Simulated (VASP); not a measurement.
Runs of VASP 6.6.1 on CdSe. The structure is that of space group F-43m (No. 216), or close to it. The cells are those of the table. 

| task | cell | k mesh | smearing | gap on the mesh (eV) | pressure (GPa) |
| --- | --- | --- | --- | --- | --- |
| single point | a = 4.248 Å, angles 60.0°, 2 atoms | 8 × 8 × 8 | gaussian 0.02 eV | 0.44 | 0.5 |
| single point | a = 4.278 Å, angles 60.0°, 2 atoms | 6 × 6 × 6 | gaussian 0.1 eV | 0.39 | -0.7 |
| single point | a = 4.248 Å, angles 60.0°, 2 atoms | 8 × 8 × 8 | gaussian 0.01 eV | 0.44 | 0.5 |
| relaxation of cell and atoms | relaxed from a = 4.278 Å, angles 60.0°, 2 atoms | 8 × 8 × 8 | gaussian 0.02 eV | (a) | 0.0 |

Alike in all rows: level LDA; potentials or basis VASP PAW LDA potentials, release 64 (Cd, Se); no spin polarisation; cutoff (eV) 500.

**Question.** Estimate the missing entries.

**Answer.** (a) 0.42.

Caveats: semilocal functionals underestimate gaps, and a narrow one can read as zero.

A k mesh can miss the band edges, and the runs leave out spin-orbit coupling on Cd, Se.

Wall times with 2 atoms in the input: LDA single point (3 runs), 6.3 to 17 s each on one MPI rank of Intel Xeon 8481C; LDA cell relaxation, 25 s on one MPI rank of Intel Xeon (Emerald Rapids). Launch command: `mpirun -np 1 vasp_std > vasp.out`. This isn't a like-for-like benchmark. The hosts were shared with other jobs, which can slow a run.
